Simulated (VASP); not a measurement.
HfIn4SiO6:

```
Hf In Si O
1.0
     3.23023   -5.57768   -0.02470
     3.23023    5.57768   -0.02470
    -1.49068    0.00000    6.32030
Hf In Si O
1 4 1 6
Direct
  0.10178 0.10178 0.00912
  0.79222 0.48204 0.00818
  0.48204 0.79222 0.00818
  0.54472 0.21983 0.48398
  0.21983 0.54472 0.48398
  0.85433 0.85433 0.44523
  0.83500 0.58822 0.38104
  0.58822 0.83500 0.38104
  0.02899 0.02899 0.29500
  0.97920 0.97920 0.69555
  0.42852 0.14514 0.07435
  0.14514 0.42852 0.07435
```

Base run:

```yaml
Program: VASP 6.6.1
Functional: RPBE
Potentials_or_basis: VASP PAW PBE potentials, release 64 (Hf_pv, In_d, Si, O)
Cutoff: 520 eV
k_mesh: 5 × 5 × 4
Occupations: fermi-dirac, width 0.05 eV
Spin: no spin polarisation
```

Its results: band gap on the k mesh 0.67 eV (least direct gap 0.93 eV); pressure 2.2 GPa; largest force 0.167 eV/Å.

Q: The run is repeated on the same cell with these changes: functional from RPBE to PBEsol; k mesh from 5 × 5 × 4 to 4 × 4 × 3. What comes out?

A: Band gap on the k mesh 0.49 eV (least direct gap 0.76 eV); pressure -3.4 GPa; largest force 0.344 eV/Å.

Several settings changed at once.

Caveats: semilocal functionals underestimate gaps, and a narrow one can read as zero; the PAW data sets were made with another functional, which shifts forces and pressure a little; spin-orbit coupling is left out, which moves the levels of the heavy elements; the cell stands under tension (at least some runs).

A k mesh can miss the band edges.

Wall-clock times with 12 atoms in the input: PBEsol single point, 3.7 min on one MPI rank of Intel Xeon 8481C; RPBE single point, 10 min on one MPI rank of Intel Xeon Platinum 8375C (Ice Lake). Launch command: `mpirun -np 1 vasp_std > vasp.out`. This isn't a like-for-like benchmark. The hosts were shared with other jobs, which can slow a run.
